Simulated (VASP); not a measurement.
P: single point with PBE

P, a slab with vacuum:

```xyz
1
Lattice="2.2809 0.0000 0.0000 0.0000 2.2809 0.0000 0.0000 0.0000 16.0000" Properties=species:S:1:pos:R:3 pbc="T T T"
P     0.0000    0.0000    8.0000
```

```
Program             : VASP 6.6.1
Task                : single point
Functional          : PBE
Potentials or basis : VASP PAW PBE potentials, release 64 (P)
Cutoff              : 400 eV
k mesh              : 15 × 15 × 1
Occupations         : fermi-dirac, width 0.02 eV
Spin                : no spin polarisation
```

```yaml
Band_gap_on_the_k_mesh: zero (an odd number of electrons rules out a gap without spin polarisation)
```

Levels at points of the mesh, in eV from the Fermi level:
```tsv
k point	band 1	band 2	band 3	band 4	band 5
(0.00, 0.00, 0.00)	-15.09	-4.70	2.88	3.77	5.19
```

It took 24 s on 1 thread of Intel(R) Xeon(R) Processor (Emerald Rapids), with other jobs on the host, peak memory 0.16 GiB.

Caveat: an odd number of electrons without spin polarisation forces a metal; a magnetic or distorted state may lie lower.
